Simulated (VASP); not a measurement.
# PbF2 (I4/mmm) in VASP: notebook

Runs on PbF2. Level: PBE+D3(BJ). Tasks: single point.

Everything below comes from runs of VASP 6.6.1. Logs are shortened: lines on timing, memory, paths and dates and some standing lists are left out, and cuts for length are marked.

## 1. The cell of the first run

It takes space group I4/mmm (No. 139, tetragonal). Conventional cell: a = 4.263 Å, b = 4.263 Å, c = 5.940 Å, α = 90.00°, β = 90.00°, γ = 90.00°. Pb (site symmetry 4/mmm) has 8 F at 2.60 Å within 3.4 Å. Within 3.4 Å of F (site symmetry -4m2) lie 4 Pb at 2.60 Å and 6 F at 2.97 to 3.01 Å.

## 2. Single point, PBE+D3(BJ) (strain +0.015 along x and y, +0.000 along z)

Contents of INCAR:

```
SYSTEM = PbF2
PREC     = Accurate       ! precision mode
ENCUT    = 520            ! plane-wave cutoff, eV
EDIFF    = 1E-7           ! SCF threshold, eV
ISMEAR   = 0              ! smearing method
SIGMA    = 0.05           ! smearing width, eV
LREAL    = .False.        ! projectors in reciprocal space
LASPH    = .True.         ! aspherical terms in the spheres
NELM     = 100            ! most SCF steps
ALGO     = Normal         ! electronic algorithm
ISIF     = 2              ! what is computed and relaxed
LWAVE    = .False.        ! write WAVECAR
LCHARG   = .False.        ! write CHGCAR
GGA      = PE             ! functional
IVDW     = 12             ! dispersion correction
NBANDS   = 21             ! bands
```

Contents of KPOINTS:

```
Automatic mesh
0
Gamma
  8 8 8
  0 0 0
```

Contents of POSCAR:

```
PbF2
1.0
    0.0000000000      3.0143977500      2.9698500000
    3.0143977500      0.0000000000      2.9698500000
    3.0143977500      3.0143977500      0.0000000000
Pb F
1 2
Direct
    0.0000000000      0.0000000000      0.0000000000
    0.2500000000      0.2500000000      0.2500000000
    0.7500000000      0.7500000000      0.7500000000
```

Potentials or basis: VASP PAW PBE potentials, release 64 (Pb_d, F).

The run is started by

```
cat potpaw_PBE.64/Pb_d/POTCAR potpaw_PBE.64/F/POTCAR > POTCAR
mpirun -np 1 vasp_std > vasp.out
```

OUTCAR:

```text
SYSTEM = PbF2
   PREC = Accurate
   ENCUT = 520
   EDIFF = 1E-7
   ISMEAR = 0
   LREAL = .False.
   LASPH = .True.
   NELM = 100
   ISIF = 2
   GGA = PE
   IVDW = 12
 IVDW          = 12

 ion  position               nearest neighbor table
   1  0.000  0.000  0.000-   3 2.60   3 2.60   3 2.60   2 2.60   3 2.60   2 2.60   2 2.60   2 2.60

   2  0.250  0.250  0.250-   1 2.60   1 2.60   1 2.60   1 2.60
   3  0.750  0.750  0.750-   1 2.60   1 2.60   1 2.60   1 2.60

  LATTYP: Found a body centered tetragonal cell.
 ALAT       =     4.2630021804
 C/A-ratio  =     1.3933138546

  Lattice vectors:

 A1 = (   0.0000000000,  -3.0143977500,  -2.9698500000)
 A2 = (   0.0000000000,   3.0143977500,  -2.9698500000)
 A3 = (   3.0143977500,   0.0000000000,   2.9698500000)

Analysis of symmetry for initial positions (statically):
=====================================================================
 Subroutine PRICEL returns:
 Original cell was already a primitive cell.

 Routine SETGRP: Setting up the symmetry group for a
 body centered tetragonal supercell.

 Subroutine GETGRP returns: Found 16 space group operations
 (whereof 16 operations were pure point group operations)
 out of a pool of 16 trial point group operations.

The static configuration has the point symmetry D_4h.

Analysis of symmetry for dynamics (positions and initial velocities):
=====================================================================
 Subroutine PRICEL returns:
 Original cell was already a primitive cell.

 Routine SETGRP: Setting up the symmetry group for a
 body centered tetragonal supercell.

 Subroutine GETGRP returns: Found 16 space group operations
 (whereof 16 operations were pure point group operations)
 out of a pool of 16 trial point group operations.

The dynamic configuration has the point symmetry D_4h.

 Subroutine INISYM returns: Found 16 space group operations
 (whereof 16 operations are pure point group operations),
 and found     1 'primitive' translations

----------------------------------------------------------------------------------------

                                     Primitive cell

  volume of cell :      53.9716

  direct lattice vectors                    reciprocal lattice vectors
     0.000000000  3.014397750  2.969850000    -0.165870612  0.165870612  0.168358671
     3.014397750  0.000000000  2.969850000     0.165870612 -0.165870612  0.168358671
     3.014397750  3.014397750  0.000000000     0.165870612  0.165870612 -0.168358671

  length of vectors
     4.231619408  4.231619408  4.263002180     0.288739956  0.288739956  0.288739956

  position of ions in fractional coordinates (direct lattice)
     0.000000000  0.000000000  0.000000000
     0.250000000  0.250000000  0.250000000
     0.750000000  0.750000000  0.750000000

  ion indices of the primitive-cell ions
   primitive index   ion index
                 1           1
                 2           2
                 3           3

----------------------------------------------------------------------------------------

 KPOINTS: Automatic mesh

Automatic generation of k-mesh.
 Grid dimensions read from file:
 generate k-points for:    8    8    8

 Generating k-lattice:

  Cartesian coordinates                     Fractional coordinates (reciprocal lattice)
    -0.020733827  0.020733827  0.021044834     0.125000000  0.000000000  0.000000000
     0.020733827 -0.020733827  0.021044834     0.000000000  0.125000000  0.000000000
     0.020733827  0.020733827 -0.021044834     0.000000000  0.000000000  0.125000000

  Length of vectors
     0.036092494  0.036092494  0.036092494

  Shift w.r.t. Gamma in fractional coordinates (k-lattice)
     0.000000000  0.000000000  0.000000000

 Subroutine IBZKPT returns following result:
 ===========================================

 Found     59 irreducible k-points:

 Following reciprocal coordinates:
            Coordinates               Weight
  0.000000  0.000000  0.000000      1.000000
  0.125000  0.000000  0.000000      8.000000
  0.250000  0.000000  0.000000      8.000000
  0.375000  0.000000  0.000000      8.000000
  0.500000  0.000000  0.000000      4.000000
  0.125000  0.125000  0.000000      2.000000
[... 16 lines left out ...]
  0.250000  0.000000  0.125000     16.000000
  0.375000  0.000000  0.125000     16.000000
 [... further k-points ...]
   k-points           NKPTS =     59   k-points in BZ     NKDIM =     59   number of bands    NBANDS=     21
   number of dos      NEDOS =    301   number of ions     NIONS =      3
   total plane-waves  NPLWV =  32768
   dimension x,y,z NGX =    32 NGY =   32 NGZ =   32
   dimension x,y,z NGXF=    64 NGYF=   64 NGZF=   64
   ions per type =               1   2
   NGX,Y,Z   is equivalent  to a cutoff of  12.57, 12.57, 12.48 a.u.
   NGXF,Y,Z  is equivalent  to a cutoff of  25.14, 25.14, 24.96 a.u.
 SYSTEM =  PbF2
   PREC   = accura    normal or accurate (medium, high low for compatibility)
   ISTART =      0    job   : 0-new  1-cont  2-samecut
   ICHARG =      2    charge: 1-file 2-atom 10-const
   ISPIN  =      1    spin polarized calculation?
   LNONCOLLINEAR =      F non collinear calculations
   LSORBIT =      F    spin-orbit coupling
   LASPH  =      T    aspherical Exc in radial PAW
   ENCUT  =  520.0 eV  38.22 Ry    6.18 a.u.   7.87  7.87  7.93*2*pi/ulx,y,z
   NELM   =    100;   NELMIN=  2; NELMDL= -5     # of ELM steps
   EDIFF  = 0.1E-06   stopping-criterion for ELM
   LREAL  =      F    real-space projection
   EDIFFG = 0.1E-05   stopping-criterion for IOM
   NSW    =      0    number of steps for IOM
   IBRION =     -1    ionic relax: 0-MD 1-quasi-New 2-CG
   NFREE  =      0    steps in history (QN), initial steepest desc. (CG)
   ISIF   =      2    stress and relaxation
   ISYM   =      2    0-nonsym 1-usesym 2-fastsym
   POTIM  = 0.5000    time-step for ionic-motion
   TEBEG  =    0.0;   TEEND  =   0.0 temperature during run
   PSTRESS=    0.0 pullay stress
   NELECT =      28.0000    total number of electrons
   NUPDOWN=      -1.0000    fix difference up-down
   EMIN   =  10.00;   EMAX   =-10.00  energy-range for DOS
   EFERMI =   0.00;   METHOD = LEGACY
   ISMEAR =     0;   SIGMA  =   0.05  broadening in eV -4-tet -1-fermi 0-gaus
   EFERMI_NEDOS =   21; number of points for ismear=-14 and -15
   IALGO  =     38    algorithm
   IMIX   =      4    mixing-type and parameters
     AMIX     =   0.40;   BMIX     =  1.00
     AMIX_MAG =   1.60;   BMIX_MAG =  1.00
  volume/ion in A,a.u.               =      17.99       121.41
  Fermi-wavevector in a.u.,A,eV,Ry     =   1.315444  2.485828 23.543418  1.730392
  Thomas-Fermi vector in A             =   2.445626
   LORBIT       =      0    0 simple, 1 ext, 2 COOP (PROOUT), +10 PAW based schemes
   GGA     = PE    functional components
   LHFCALC =     F    Hartree Fock is set to
   AEXX    =    0.0000 exact exchange contribution
   IVDW    =    12    specifies the selected vdW correction
   LEPSILON=     F    determine dielectric tensor
   LRPA    =     F    only Hartree local field effects (RPA)
 non-spin polarized calculation
 Gauss-broadening in eV      SIGMA  =   0.05
  energy-cutoff  :      520.00
  volume of cell :       53.97
 maximum number of plane-waves:      1470
   NGX = 15   NGY = 15   NGZ = 15

 number of electron      28.0000029 magnetization

 Free energy of the ion-electron system (eV)
  ---------------------------------------------------
  ext. energy  EPLUGINS =         0.00000000
  ---------------------------------------------------
  free energy    TOTEN  =       -14.34963832 eV

  energy without entropy =      -14.34963832  energy(sigma->0) =      -14.34963832

 E-fermi :   1.7516     XC(G=0):  -9.2281

 val. band max:        1.4843126883   @ k =  -0.2500   0.2500   0.5000
 cond. band min:       5.8467730749   @ k =   0.5000   0.5000   0.0000
 fundamental gap:      4.3624603866
 Fermi energy:         1.7515508462

 k-point     1 :       0.0000    0.0000    0.0000
  band No.  band energies     occupation
      1     -19.3546      2.00000
      2     -18.7948      2.00000
      3     -12.9505      2.00000
      4     -12.9505      2.00000
      5     -12.9407      2.00000
      6     -12.9073      2.00000
[... 13 lines left out ...]
     20      16.6731      0.00000
     21      18.6431      0.00000

 k-point     2 :       0.1250    0.0000    0.0000
  band No.  band energies     occupation
      1     -19.3275      2.00000
      2     -18.8188      2.00000
      3     -12.9451      2.00000
      4     -12.9398      2.00000
      5     -12.9188      2.00000
      6     -12.9072      2.00000
[... 13 lines left out ...]
     20      16.2295      0.00000
     21      18.1868      0.00000

 k-point     3 :       0.2500    0.0000    0.0000
  band No.  band energies     occupation
      1     -19.2560      2.00000
      2     -18.8827      2.00000
      3     -12.9372      2.00000
      4     -12.9329      2.00000
      5     -12.9009      2.00000
      6     -12.8965      2.00000
[... 13 lines left out ...]
     20      15.6378      0.00000
     21      16.9761      0.00000

 k-point     4 :       0.3750    0.0000    0.0000
  band No.  band energies     occupation
      1     -19.1644      2.00000
      2     -18.9651      2.00000
      3     -12.9362      2.00000
      4     -12.9343      2.00000
      5     -12.8868      2.00000
      6     -12.8836      2.00000
[... 13 lines left out ...]
     20      15.2965      0.00000
     21      15.9259      0.00000

 k-point     5 :       0.5000    0.0000    0.0000
  band No.  band energies     occupation
      1     -19.0946      2.00000
      2     -19.0305      2.00000
      3     -12.9371      2.00000
      4     -12.9358      2.00000
      5     -12.8799      2.00000
      6     -12.8770      2.00000
[... 13 lines left out ...]
     20      15.1957      0.00000
     21      15.4956      0.00000
[... 382 lines left out ...]
     20      18.0774      0.00000
     21      18.5948      0.00000

 k-point    22 :       0.1250    0.0000    0.1250
  band No.  band energies     occupation
      1     -19.3199      2.00000
      2     -18.8253      2.00000
      3     -12.9394      2.00000
      4     -12.9306      2.00000
      5     -12.9201      2.00000
      6     -12.9086      2.00000
[... 13 lines left out ...]
     20      16.7492      0.00000
     21      18.0738      0.00000

 k-point    23 :       0.2500    0.0000    0.1250
  band No.  band energies     occupation
      1     -19.2656      2.00000
      2     -18.8733      2.00000
      3     -12.9292      2.00000
      4     -12.9240      2.00000
      5     -12.9078      2.00000
      6     -12.8969      2.00000
[... 13 lines left out ...]
     20      16.4376      0.00000
     21      17.6556      0.00000

 k-point    24 :       0.3750    0.0000    0.1250
  band No.  band energies     occupation
      1     -19.1843      2.00000
      2     -18.9448      2.00000
      3     -12.9267      2.00000
      4     -12.9254      2.00000
      5     -12.8917      2.00000
      6     -12.8846      2.00000
[... 13 lines left out ...]
     20      16.0621      0.00000
     21      16.9862      0.00000

 [... further k-points ...]

------------------------ aborting loop because EDIFF is reached ----------------------------------------

 Edisp (eV)   -0.44450

 E8    (eV) :    -0.1918

  FORCE on cell =-STRESS in cart. coord.  units (eV):
  Direction    XX          YY          ZZ          XY          YZ          ZX
  --------------------------------------------------------------------------------------
  -------------------------------------------------------------------------------------
  Total      -0.57173    -0.57173    -0.30586     0.00000    -0.00000    -0.00000
  in kB     -16.97205   -16.97205    -9.07974     0.00000    -0.00000    -0.00000
  external pressure =      -14.34 kB  Pullay stress =        0.00 kB

 VOLUME and BASIS-vectors are now :
 -----------------------------------------------------------------------------
  energy-cutoff  :      520.00
  volume of cell :       53.97
      direct lattice vectors                 reciprocal lattice vectors
     0.000000000  3.014397750  2.969850000    -0.165870612  0.165870612  0.168358671
     3.014397750  0.000000000  2.969850000     0.165870612 -0.165870612  0.168358671
     3.014397750  3.014397750  0.000000000     0.165870612  0.165870612 -0.168358671

 POSITION                                       TOTAL-FORCE (eV/Angst)
 -----------------------------------------------------------------------------------
      0.00000      0.00000      0.00000         0.000000      0.000000     -0.000000
      1.50720      1.50720      1.48493         0.000000      0.000000      0.000000
      4.52160      4.52160      4.45477        -0.000000     -0.000000     -0.000000
 -----------------------------------------------------------------------------------
    total drift:                                0.000000     -0.000000      0.000000

  FREE ENERGIE OF THE ION-ELECTRON SYSTEM (eV)
  ---------------------------------------------------
  free  energy   TOTEN  =       -14.7941401201 eV

  energy  without entropy=      -14.7941401201  energy(sigma->0) =      -14.79414012
```

Wall time 22 s (1 thread of Intel Xeon 6975P-C (Granite Rapids), shared host); peak memory 0.21 GiB.

Results:

| Property | Result |
| --- | --- |
| Free energy | -14.7941 eV |
| Pressure | -1.4 GPa |
| Band gap on the k mesh | 4.36 eV (least direct gap 4.55 eV) |
| Dispersion energy per atom | -0.148 eV |

Stress tensor (GPa, compression positive):
```
-1.70  0.00  0.00
 0.00 -1.70  0.00
 0.00  0.00 -0.91
```

Caveat: the cell differs from its parent crystal (strain +0.015 along x and y, +0.000 along z); spin-orbit coupling is left out, which moves the levels of the heavy elements. A k mesh can miss the band edges.

[end of part 1 of 2]
